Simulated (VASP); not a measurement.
# MgSe (F-43m) in VASP: notebook

Runs on MgSe. Level: PBE. Tasks: single point.

All numbers are computed with VASP 6.6.1; they aren't measurements. Logs are shortened: lines on timing, memory, paths and dates and some standing lists are left out, and cuts for length are marked.

## (1) The cell of the first run

It takes space group F-43m (No. 216, cubic). Conventional cell: a = 5.947 Å, b = 5.947 Å, c = 5.947 Å, α = 90.00°, β = 90.00°, γ = 90.00°. Within 3.4 Å of Mg (site symmetry -43m) lie 4 Se at 2.58 Å. Within 3.4 Å of Se (site symmetry -43m) lie 4 Mg at 2.58 Å.

## (2) Single point, PBE

Contents of INCAR:

```
PREC     = Accurate       # precision mode
ENCUT    = 600            # plane-wave cutoff, eV
EDIFF    = 1E-6           # SCF threshold, eV
ISMEAR   = 0              # smearing method
SIGMA    = 0.01           # smearing width, eV
LREAL    = False          # projectors in reciprocal space
LASPH    = True           # aspherical terms in the spheres
NELM     = 120            # most SCF steps
ALGO     = Normal         # electronic algorithm
ISIF     = 2              # what is computed and relaxed
LWAVE    = False          # write WAVECAR
LCHARG   = False          # write CHGCAR
GGA      = PE             # functional
NBANDS   = 11             # bands
GGA_COMPAT= False
```

Contents of KPOINTS:

```
Automatic mesh
0
Gamma
  4 4 4
```

Contents of POSCAR:

```
MgSe
1.0
    0.0000000000      2.9735414851      2.9735414851
    2.9735414851      0.0000000000      2.9735414851
    2.9735414851      2.9735414851      0.0000000000
Mg Se
1 1
Direct
    0.0000000000      0.0000000000      0.0000000000
    0.2500000000      0.2500000000      0.2500000000
```

Potentials or basis: VASP PAW PBE potentials, release 64 (Mg, Se).

Command:

```console
$ cat potpaw_PBE.64/Mg/POTCAR potpaw_PBE.64/Se/POTCAR > POTCAR
$ mpirun -np 1 vasp_std > vasp.out
```

OUTCAR:

```text
PREC = Accurate
   ENCUT = 600
   EDIFF = 1E-6
   ISMEAR = 0
   LREAL = False
   LASPH = True
   NELM = 120
   ISIF = 2
   GGA = PE

 ion  position               nearest neighbor table
   1  0.000  0.000  0.000-   2 2.58   2 2.58   2 2.58   2 2.58
   2  0.250  0.250  0.250-   1 2.58   1 2.58   1 2.58   1 2.58

  LATTYP: Found a face centered cubic cell.
 ALAT       =     5.9470829702

  Lattice vectors:

 A1 = (   0.0000000000,   2.9735414851,   2.9735414851)
 A2 = (   2.9735414851,   0.0000000000,   2.9735414851)
 A3 = (   2.9735414851,   2.9735414851,   0.0000000000)

Analysis of symmetry for initial positions (statically):
=====================================================================
 Subroutine PRICEL returns:
 Original cell was already a primitive cell.

 Routine SETGRP: Setting up the symmetry group for a
 face centered cubic supercell.

 Subroutine GETGRP returns: Found 24 space group operations
 (whereof 24 operations were pure point group operations)
 out of a pool of 48 trial point group operations.

The static configuration has the point symmetry T_d .

Analysis of symmetry for dynamics (positions and initial velocities):
=====================================================================
 Subroutine PRICEL returns:
 Original cell was already a primitive cell.

 Routine SETGRP: Setting up the symmetry group for a
 face centered cubic supercell.

 Subroutine GETGRP returns: Found 24 space group operations
 (whereof 24 operations were pure point group operations)
 out of a pool of 48 trial point group operations.

The dynamic configuration has the point symmetry T_d .

 Subroutine INISYM returns: Found 24 space group operations
 (whereof 24 operations are pure point group operations),
 and found     1 'primitive' translations

----------------------------------------------------------------------------------------

                                     Primitive cell

  volume of cell :      52.5838

  direct lattice vectors                    reciprocal lattice vectors
     0.000000000  2.973541485  2.973541485    -0.168149663  0.168149663  0.168149663
     2.973541485  0.000000000  2.973541485     0.168149663 -0.168149663  0.168149663
     2.973541485  2.973541485  0.000000000     0.168149663  0.168149663 -0.168149663

  length of vectors
     4.205222697  4.205222697  4.205222697     0.291243760  0.291243760  0.291243760

  position of ions in fractional coordinates (direct lattice)
     0.000000000  0.000000000  0.000000000
     0.250000000  0.250000000  0.250000000

  ion indices of the primitive-cell ions
   primitive index   ion index
                 1           1
                 2           2

----------------------------------------------------------------------------------------

 KPOINTS: Automatic mesh

Automatic generation of k-mesh.
 Grid dimensions read from file:
 generate k-points for:    4    4    4

 Generating k-lattice:

  Cartesian coordinates                     Fractional coordinates (reciprocal lattice)
    -0.042037416  0.042037416  0.042037416     0.250000000  0.000000000  0.000000000
     0.042037416 -0.042037416  0.042037416     0.000000000  0.250000000  0.000000000
     0.042037416  0.042037416 -0.042037416     0.000000000  0.000000000  0.250000000

  Length of vectors
     0.072810940  0.072810940  0.072810940

  Shift w.r.t. Gamma in fractional coordinates (k-lattice)
     0.000000000  0.000000000  0.000000000

 Subroutine IBZKPT returns following result:
 ===========================================

 Found      8 irreducible k-points:

 Following reciprocal coordinates:
            Coordinates               Weight
  0.000000  0.000000  0.000000      1.000000
  0.250000  0.000000  0.000000      8.000000
  0.500000  0.000000  0.000000      4.000000
  0.250000  0.250000  0.000000      6.000000
  0.500000  0.250000  0.000000     24.000000
 -0.250000  0.250000  0.000000     12.000000
  0.500000  0.500000  0.000000      3.000000
 -0.250000  0.500000  0.250000      6.000000
   k-points           NKPTS =      8   k-points in BZ     NKDIM =      8   number of bands    NBANDS=     11
   number of dos      NEDOS =    301   number of ions     NIONS =      2
   total plane-waves  NPLWV =  46656
   dimension x,y,z NGX =    36 NGY =   36 NGZ =   36
   dimension x,y,z NGXF=    72 NGYF=   72 NGZF=   72
   ions per type =               1   1
   NGX,Y,Z   is equivalent  to a cutoff of  14.23, 14.23, 14.23 a.u.
   NGXF,Y,Z  is equivalent  to a cutoff of  28.46, 28.46, 28.46 a.u.
 SYSTEM =  unknown system
   PREC   = accura    normal or accurate (medium, high low for compatibility)
   ISTART =      0    job   : 0-new  1-cont  2-samecut
   ICHARG =      2    charge: 1-file 2-atom 10-const
   ISPIN  =      1    spin polarized calculation?
   LNONCOLLINEAR =      F non collinear calculations
   LSORBIT =      F    spin-orbit coupling
   LASPH  =      T    aspherical Exc in radial PAW
   ENCUT  =  600.0 eV  44.10 Ry    6.64 a.u.   8.40  8.40  8.40*2*pi/ulx,y,z
   NELM   =    120;   NELMIN=  2; NELMDL= -5     # of ELM steps
   EDIFF  = 0.1E-05   stopping-criterion for ELM
   LREAL  =      F    real-space projection
   EDIFFG = 0.1E-04   stopping-criterion for IOM
   NSW    =      0    number of steps for IOM
   IBRION =     -1    ionic relax: 0-MD 1-quasi-New 2-CG
   NFREE  =      0    steps in history (QN), initial steepest desc. (CG)
   ISIF   =      2    stress and relaxation
   ISYM   =      2    0-nonsym 1-usesym 2-fastsym
   POTIM  = 0.5000    time-step for ionic-motion
   TEBEG  =    0.0;   TEEND  =   0.0 temperature during run
   PSTRESS=    0.0 pullay stress
   NELECT =       8.0000    total number of electrons
   NUPDOWN=      -1.0000    fix difference up-down
   EMIN   =  10.00;   EMAX   =-10.00  energy-range for DOS
   EFERMI =   0.00;   METHOD = LEGACY
   ISMEAR =     0;   SIGMA  =   0.01  broadening in eV -4-tet -1-fermi 0-gaus
   EFERMI_NEDOS =   21; number of points for ismear=-14 and -15
   IALGO  =     38    algorithm
   IMIX   =      4    mixing-type and parameters
     AMIX     =   0.40;   BMIX     =  1.00
     AMIX_MAG =   1.60;   BMIX_MAG =  1.00
  volume/ion in A,a.u.               =      26.29       177.43
  Fermi-wavevector in a.u.,A,eV,Ry     =   0.873952  1.651529 10.392018  0.763792
  Thomas-Fermi vector in A             =   1.993415
   LORBIT       =      0    0 simple, 1 ext, 2 COOP (PROOUT), +10 PAW based schemes
   GGA     = PE    functional components
   LHFCALC =     F    Hartree Fock is set to
   AEXX    =    0.0000 exact exchange contribution
   IVDW    =     0    specifies the selected vdW correction
   LEPSILON=     F    determine dielectric tensor
   LRPA    =     F    only Hartree local field effects (RPA)
 non-spin polarized calculation
 Gauss-broadening in eV      SIGMA  =   0.01
  energy-cutoff  :      600.00
  volume of cell :       52.58
 maximum number of plane-waves:      1807
 NGX is ok and might be reduce to    36
   NGX = 17   NGY = 17   NGZ = 17

 number of electron       8.0000000 magnetization

 Free energy of the ion-electron system (eV)
  ---------------------------------------------------
  ext. energy  EPLUGINS =         0.00000000
  ---------------------------------------------------
  free energy    TOTEN  =        -7.49437128 eV

  energy without entropy =       -7.49437128  energy(sigma->0) =       -7.49437128

 E-fermi :   0.7797     XC(G=0):  -8.1750

 val. band max:        0.6838348701   @ k =   0.0000   0.0000   0.0000
 cond. band min:       3.3176460459   @ k =   0.0000   0.0000   0.0000
 fundamental gap:      2.6338111758
 Fermi energy:         0.7797479421

 k-point     1 :       0.0000    0.0000    0.0000
  band No.  band energies     occupation
      1     -10.9144      2.00000
      2       0.6838      2.00000
      3       0.6838      2.00000
      4       0.6838      2.00000
      5       3.3176      0.00000
      6       7.7874      0.00000
      7       7.7874      0.00000
      8       7.7874      0.00000
      9      10.9610      0.00000
     10      10.9610      0.00000
     11      12.3406      0.00000

 k-point     2 :       0.2500    0.0000    0.0000
  band No.  band energies     occupation
      1     -10.6544      2.00000
      2      -1.2889      2.00000
      3       0.4882      2.00000
      4       0.4882      2.00000
      5       4.8528      0.00000
      6       7.8411      0.00000
      7       8.0471      0.00000
      8       8.0471      0.00000
      9      10.4049      0.00000
     10      10.4049      0.00000
     11      11.5549      0.00000

 k-point     3 :       0.5000    0.0000    0.0000
  band No.  band energies     occupation
      1     -10.3565      2.00000
      2      -2.5233      2.00000
      3       0.3175      2.00000
      4       0.3175      2.00000
      5       4.8988      0.00000
      6       7.6062      0.00000
      7       7.6062      0.00000
      8       8.8618      0.00000
      9      12.2499      0.00000
     10      13.4591      0.00000
     11      13.4591      0.00000

 k-point     4 :       0.2500    0.2500    0.0000
  band No.  band energies     occupation
      1     -10.5686      2.00000
      2      -1.2039      2.00000
      3       0.0657      2.00000
      4       0.0657      2.00000
      5       5.2813      0.00000
      6       6.3197      0.00000
      7       8.4427      0.00000
      8       9.3698      0.00000
      9       9.3698      0.00000
     10      11.9624      0.00000
     11      14.8862      0.00000

 k-point     5 :       0.5000    0.2500    0.0000
  band No.  band energies     occupation
      1     -10.2697      2.00000
      2      -2.0799      2.00000
      3      -0.7196      2.00000
      4      -0.0893      2.00000
      5       5.3030      0.00000
      6       7.0568      0.00000
      7       8.4393      0.00000
      8       9.2617      0.00000
      9      11.4269      0.00000
     10      13.3849      0.00000
     11      14.3835      0.00000

 k-point     6 :      -0.2500    0.2500    0.0000
  band No.  band energies     occupation
      1     -10.3686      2.00000
      2      -1.8600      2.00000
      3      -0.7951      2.00000
      4       0.2958      2.00000
      5       6.2010      0.00000
      6       7.0404      0.00000
      7       8.0496      0.00000
      8       8.6445      0.00000
      9       9.9434      0.00000
     10      12.5846      0.00000
     11      13.9948      0.00000

 k-point     7 :       0.5000    0.5000    0.0000
  band No.  band energies     occupation
      1     -10.1743      2.00000
      2      -2.2545      2.00000
      3      -0.4244      2.00000
      4      -0.4244      2.00000
      5       4.1126      0.00000
      6       5.5651      0.00000
      7      11.3931      0.00000
      8      11.9477      0.00000
      9      11.9477      0.00000
     10      14.2418      0.00000
     11      14.2418      0.00000

 k-point     8 :      -0.2500    0.5000    0.2500
  band No.  band energies     occupation
      1     -10.1684      2.00000
      2      -1.7968      2.00000
      3      -1.1923      2.00000
      4      -0.7128      2.00000
      5       5.8825      0.00000
      6       7.8020      0.00000
      7       8.2112      0.00000
      8       8.3867      0.00000
      9      12.1835      0.00000
     10      13.5133      0.00000
     11      14.1646      0.00000

------------------------ aborting loop because EDIFF is reached ----------------------------------------

  FORCE on cell =-STRESS in cart. coord.  units (eV):
  Direction    XX          YY          ZZ          XY          YZ          ZX
  --------------------------------------------------------------------------------------
  -------------------------------------------------------------------------------------
  Total        0.3949525      0.3949525      0.3949525     -0.0000000      0.0000000      0.0000000
  in kB       12.0338183     12.0338183     12.0338183     -0.0000000      0.0000000      0.0000000
  external PRESSURE =      12.0338183 kB  Pullay stress =       0.0000000 kB

 VOLUME and BASIS-vectors are now :
 -----------------------------------------------------------------------------
  energy-cutoff  :      600.00
  volume of cell :       52.58
      direct lattice vectors                 reciprocal lattice vectors
     0.000000000  2.973541485  2.973541485    -0.168149663  0.168149663  0.168149663
     2.973541485  0.000000000  2.973541485     0.168149663 -0.168149663  0.168149663
     2.973541485  2.973541485  0.000000000     0.168149663  0.168149663 -0.168149663

 POSITION                                       TOTAL-FORCE (eV/Angst)
 -----------------------------------------------------------------------------------
      0.00000      0.00000      0.00000         0.000000      0.000000      0.000000
      1.48677      1.48677      1.48677        -0.000000     -0.000000     -0.000000
 -----------------------------------------------------------------------------------
    total drift:                                0.000000      0.000000      0.000000

  FREE ENERGIE OF THE ION-ELECTRON SYSTEM (eV)
  ---------------------------------------------------
  free  energy   TOTEN  =        -7.4943712821 eV

  energy  without entropy=       -7.4943712821  energy(sigma->0) =       -7.49437128
```

Run time: 8 s. Hardware: 1 thread of Intel Xeon Platinum 8375C at 2.90GHz (Ice Lake), shared host; peak memory 0.2 GiB.

What came out:

| Item | Value |
| --- | --- |
| Free energy | -7.4944 eV |
| Pressure | 1.2 GPa |
| Band gap on the k mesh | 2.63 eV, direct |

Caveat: the k points lie up to 0.46 Å⁻¹ apart.

[end of part 1 of 2]
